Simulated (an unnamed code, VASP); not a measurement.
Rb2MgGaC6N6: VASP beside the unnamed code

INCAR

```
PREC = Accurate
ENCUT = 520
EDIFF = 1E-6
ISMEAR = 0
SIGMA = 0.1
LREAL = Auto
LASPH = True
NELM = 80
ALGO = Normal
ISIF = 2
LWAVE = False
LCHARG = False
GGA = PE
NBANDS = 58
```

The input KPOINTS:

```
regular mesh
0
Gamma
  4 4 4
```

POSCAR

```
Rb2MgGaC6N6
1.0
    0.0000000000      5.1410000000      5.1410000000
    5.1410000000      0.0000000000      5.1410000000
    5.1410000000      5.1410000000      0.0000000000
Rb Mg Ga C N
2 1 1 6 6
Direct
    0.2500000000      0.2500000000      0.2500000000
    0.7500000000      0.7500000000      0.7500000000
    0.5000000000      0.5000000000      0.5000000000
    0.0000000000      0.0000000000      0.0000000000
    0.8156000800      0.1843999200      0.1843999200
    0.1843999200      0.8156000800      0.1843999200
    0.1843999200      0.1843999200      0.8156000800
    0.1843999200      0.8156000800      0.8156000800
    0.8156000800      0.1843999200      0.8156000800
    0.8156000800      0.8156000800      0.1843999200
    0.7018089900      0.2981910100      0.2981910100
    0.2981910100      0.7018089900      0.2981910100
    0.2981910100      0.2981910100      0.7018089900
    0.2981910100      0.7018089900      0.7018089900
    0.7018089900      0.2981910100      0.7018089900
    0.7018089900      0.7018089900      0.2981910100
```

Input for the unnamed code:

```yaml
crystal:
  lattice:
    - [0.0, 5.141, 5.141]
    - [5.141, 0.0, 5.141]
    - [5.141, 5.141, 0.0]
  atoms:
    - { symbol: Rb, position: [0.25, 0.25, 0.25] }
    - { symbol: Rb, position: [0.75, 0.75, 0.75] }
    - { symbol: Mg, position: [0.5, 0.5, 0.5] }
    - { symbol: Ga, position: [0.0, 0.0, 0.0] }
    - { symbol: C, position: [0.81560008, 0.18439992, 0.18439992] }
    - { symbol: C, position: [0.18439992, 0.81560008, 0.18439992] }
    - { symbol: C, position: [0.18439992, 0.18439992, 0.81560008] }
    - { symbol: C, position: [0.18439992, 0.81560008, 0.81560008] }
    - { symbol: C, position: [0.81560008, 0.18439992, 0.81560008] }
    - { symbol: C, position: [0.81560008, 0.81560008, 0.18439992] }
    - { symbol: "N", position: [0.70180899, 0.29819101, 0.29819101] }
    - { symbol: "N", position: [0.29819101, 0.70180899, 0.29819101] }
    - { symbol: "N", position: [0.29819101, 0.29819101, 0.70180899] }
    - { symbol: "N", position: [0.29819101, 0.70180899, 0.70180899] }
    - { symbol: "N", position: [0.70180899, 0.29819101, 0.70180899] }
    - { symbol: "N", position: [0.70180899, 0.70180899, 0.29819101] }
basis:
  ecutwfc: 420
kpoints:
  mp_grid: { grid: [4, 4, 4] }
hamiltonian:
  xc: pbe
scf:
  occupations: { method: gaussian, width: 0.1 }
  lower_state_search: "off"
output:
  forces: true
  stress: true
  eigenvalues: true
```

Alike in both runs: task single point; functional PBE; k mesh 4 × 4 × 4; occupations gaussian, width 0.1 eV; no spin polarisation.

|  | VASP | unnamed code |
| --- | --- | --- |
| version | VASP 6.6.1 | unnamed code |
| potentials or method | VASP PAW PBE potentials, release 64 (Rb_sv, Mg, Ga_d, C, N) | scalar-relativistic, plane waves, PAW |
| plane-wave cutoff (eV) | 520 | 420 |
| valence electrons in the cell | 87 | 95 |

|  | VASP | unnamed code | unnamed code less VASP |
| --- | --- | --- | --- |
| gap on the k mesh at the Fermi level (eV) | none | none | - |
| pressure (GPa) | 12.4 | 12.1 | -0.31 |
| rms of the force components (eV/Å) | 0.889 | 0.990 | +0.1009 |

Atom by atom the forces differ by 0.211 eV/Å (rms over components). A gap of «none» marks a metal or a gap that the smearing closes. With one functional, cell and mesh, what is left measures potentials, basis and numerics. VASP's potentials hold 87 valence electrons a cell and the unnamed code's 95, so a difference there can come from the potentials and not from the codes.

Noted on VASP's run: the standard files for N, O and F lose accuracy on very short bonds.

How long it took:

|  | VASP | unnamed code |
| --- | --- | --- |
| wall time | not given | 3.1 s |
| run on | 1 core | 1 thread |
| processor | Intel Xeon Platinum 8488C (Sapphire Rapids) | AMD EPYC 9R45 (Zen 5) |
| launch command | `mpirun -np 1 vasp_std > vasp.out` | `dft run input.yaml --threads 1 --pin off --max-ram 2560MiB --backend cpu --events-out ev --progress --plain --runs-dir out` |

Each run was timed once on a shared host, so it is rough. A time includes anything else that the run computed. The unnamed code was a development build.
